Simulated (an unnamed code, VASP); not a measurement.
# Two plane-wave programs on BAs

File INCAR:

```
PREC = Accurate
ENCUT = 500
EDIFF = 1E-6
ISMEAR = -1
SIGMA = 0.02
LREAL = F
LASPH = T
NELM = 120
ALGO = Normal
ISIF = 2
LWAVE = F
LCHARG = F
GGA = PE
NBANDS = 11
GGA_COMPAT = F
```

Contents of KPOINTS:

```
Automatic mesh
0
Gamma
  6 6 6
```

The input POSCAR:

```
BAs
1.0
    0.0000000000      2.3885000000      2.3885000000
    2.3885000000      0.0000000000      2.3885000000
    2.3885000000      2.3885000000      0.0000000000
B As
1 1
Direct
    0.0041867281     -0.0041867281     -0.0041867281
    0.2500000000      0.2500000000      0.2500000000
```

Input for the unnamed code:

```yaml
crystal:
  lattice:
    - [0.0, 2.3885, 2.3885]
    - [2.3885, 0.0, 2.3885]
    - [2.3885, 2.3885, 0.0]
  atoms:
    - { symbol: B, position: [0.004186728072011723, -0.004186728072011723, -0.004186728072011723] }
    - { symbol: As, position: [0.25, 0.25, 0.25] }
kpoints:
  mp_grid:
    grid: [6, 6, 6]
hamiltonian:
  xc: pbe
scf:
  occupations:
    method: fermi_dirac
    width: 0.02
output:
  forces: true
```

Alike in both runs: task single point; functional PBE; k mesh 6 × 6 × 6; occupations fermi-dirac, width 0.02 eV; no spin polarisation.

|  | VASP | unnamed code |
| --- | --- | --- |
| version | VASP 6.6.1 | unnamed code |
| potentials or method | VASP PAW PBE potentials, release 64 (B, As) | plane waves, PAW |
| plane-wave cutoff (eV) | 500 | 420 |
| valence electrons in the cell | 8 | 18 |

VASP gave:

* rms of the force components (eV/Å): 0.195

Q: Estimate the unnamed code's values.

A: rms of the force components (eV/Å): 0.193.

Atom by atom the forces differ by 0.003 eV/Å (rms over components). VASP's potentials hold 8 valence electrons a cell and the unnamed code's 18, so a difference there can come from the potentials and not from the codes.
